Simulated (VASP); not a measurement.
Set up this calculation in VASP 6.6.1, as the native input.

```yaml
Task: single point
Functional: PBEsol
Potentials_or_basis: VASP PAW PBE potentials, release 64 (Ac, As)
Cutoff: 520 eV
k_mesh: 8 × 8 × 8
Occupations: gaussian, width 0.05 eV
Spin: no spin polarisation
Dipole_correction: no
Further_INCAR_settings: ALGO = Normal; EDIFF = 1e-06; NBANDS = 15
```

The structure of AcAs lies in POSCAR:

```
AcAs
1.0
    2.2452531275      1.2962974976      3.6726032019
   -2.2452531275      1.2962974976      3.6726032019
    0.0000000000     -2.5925949951      3.6726032019
Ac As
1 1
Direct
    0.5000000000      0.5000000000      0.5000000000
    0.0000000000      0.0000000000      0.0000000000
```

The input as run:

INCAR

```
SYSTEM = AcAs
PREC = Accurate
ENCUT = 520
EDIFF = 1E-6
ISMEAR = 0
SIGMA = 0.05
LREAL = .False.
LASPH = .True.
NELM = 80
ALGO = Normal
ISIF = 2
LWAVE = .False.
LCHARG = .False.
GGA = PS
NBANDS = 15
```

KPOINTS

```
regular mesh
0
Gamma
  8 8 8
  0 0 0
```

Potentials or basis: VASP PAW PBE potentials, release 64 (Ac, As).

Command:

```console
$ cat potpaw_PBE.64/Ac/POTCAR potpaw_PBE.64/As/POTCAR > POTCAR
$ mpirun -np 1 vasp_std > vasp.out
```

Results of the run:

```
Pressure               : 0.1 GPa
Band gap on the k mesh : zero (bands 8 and 9 overlap by 0.14 eV)
```

Caveat: the PAW data sets were made with another functional, which shifts forces and pressure a little; spin-orbit coupling is left out, which moves the levels of the heavy elements.

It took 41 s on 1 thread of Intel(R) Xeon(R) 6975P-C (Granite Rapids) (shared host), peak memory 0.26 GiB.
